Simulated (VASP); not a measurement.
Input of a VASP 6.6.1 run:

Contents of INCAR:

```
SYSTEM = MgSe
PREC = Accurate
ENCUT = 600
EDIFF = 1E-6
ISMEAR = 0
SIGMA = 0.05
LREAL = .False.
LASPH = .True.
NELM = 120
ALGO = Normal
ISIF = 2
LWAVE = .False.
LCHARG = .False.
GGA = CA
NBANDS = 11
GGA_COMPAT = .False.
```

The input KPOINTS:

```
Automatic mesh
0
Gamma
  8 8 8
  0 0 0
```

File POSCAR:

```
MgSe
1.0
    0.0000000000      2.9689276942      2.9689276942
    2.9689276942      0.0000000000      2.9689276942
    2.9689276942      2.9689276942      0.0000000000
Mg Se
1 1
Direct
    0.0000000000      0.0000000000      0.0000000000
    0.2500000000      0.2500000000      0.2500000000
```

Potentials or basis: VASP PAW LDA potentials, release 64 (Mg, Se).

Run with:

```console
$ cat potpaw_LDA.64/Mg/POTCAR potpaw_LDA.64/Se/POTCAR > POTCAR
$ mpirun -np 1 vasp_std > vasp.out
```

**Question.** Estimate the band gap on the k mesh.

**Answer.** 2.42 eV, direct.

**Question.** Estimate the pressure.

**Answer.** -1.7 GPa.

As with any semilocal functional, this LDA gap is likely too small.

Run time: the LDA single point behind this (2 atoms in its input) needed 38 s of wall time on one MPI rank of Intel Xeon 8259CL. The host was shared, so the time is rough.
